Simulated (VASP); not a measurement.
Wanted: the native input for a VASP 6.6.1 run.

| Property | Result |
| --- | --- |
| Task | single point |
| Functional | LDA |
| Potentials or basis | VASP PAW LDA potentials, release 64 (C, Ga_d) |
| Cutoff | 520 eV |
| k mesh | 2 × 2 × 1 |
| Occupations | gaussian, width 0.02 eV |
| Spin | collinear spin, zero start |
| Starting moments | [0.0, 0.0, 0.0, 0.0, 0.0, 0.0, 0.0, 0.0, 0.0, 0.0, 0.0, 0.0, 0.0, 0.0, 0.0, 0.0, 0.0, 0.0, 0.0] μB |
| Dipole correction | no |
| Further INCAR settings | LREAL = Auto; ALGO = Normal; EDIFF = 1e-07; NBANDS = 62 |

The structure of GaC18 lies in POSCAR:

```
GaC18
1.0
    7.3980000000      0.0000000000      0.0000000000
   -3.6990000000      6.4068560000      0.0000000000
    0.0000000000      0.0000000000     12.0000000000
C Ga
18 1
Direct
   -0.0070381325     -0.0054625857      0.0803000833
    0.2162547695      0.1069618234      0.0832668333
   -0.0069022813      0.3300729718      0.0825834167
    0.2159358614      0.4409228177      0.0840384167
   -0.0070038952      0.6621806390      0.0830874167
    0.2152797469      0.7734508158      0.0831129167
    0.3266120355     -0.0045980431      0.0834268333
    0.5482827596      0.1069034484      0.0828045000
    0.3271480673      0.3295735069      0.0840040000
    0.5488544281      0.4402408919      0.0834395000
    0.3264012433      0.6626946196      0.0836402500
    0.5482100899      0.7731222615      0.0825142500
    0.6580760397     -0.0050577069      0.0813652500
    0.8806865294      0.1065141779      0.0789254167
    0.6595782484      0.3291305439      0.0827959167
    0.8814554868      0.4405700706      0.0831040000
    0.6594161831      0.6620570214      0.0824750833
    0.8812081317      0.7720588694      0.0819781667
    0.9822332792      1.1187855635      0.2606370000
```

These files were run (other wordings do the same):

INCAR

```
SYSTEM = GaC18
PREC = Accurate
ENCUT = 520
EDIFF = 1E-7
ISMEAR = 0
SIGMA = 0.02
LREAL = Auto
LASPH = .True.
NELM = 150
ALGO = Normal
ISIF = 2
LWAVE = .False.
LCHARG = .False.
ISPIN = 2
MAGMOM = 0 0 0 0 0 0 0 0 0 0 0 0 0 0 0 0 0 0 0
LORBIT = 11
NBANDS = 62
```

KPOINTS

```
Automatic mesh
0
Gamma
  2 2 1
  0 0 0
```

Potentials or basis: VASP PAW LDA potentials, release 64 (C, Ga_d).

Command:

```bash
$ cat potpaw_LDA.64/C/POTCAR potpaw_LDA.64/Ga_d/POTCAR > POTCAR
$ mpirun -np 1 vasp_std > vasp.out
```

It gave:

- Largest force: 0.215 eV/Å
- Net moment: 0.00 μB per cell
- Valence electrons inside the program's atomic spheres: C 2.65, 2.64 (each value once); Ga 11.45

Caveat: the k points lie up to 0.49 Å⁻¹ apart; there is no dipole correction, which matters where the two faces differ; no moment was typed at the start, so none could form.

Run time: 8.5 min on 1 thread of Oxide Virtual Turin-like Processor, on a shared host, peak memory 0.56 GiB.
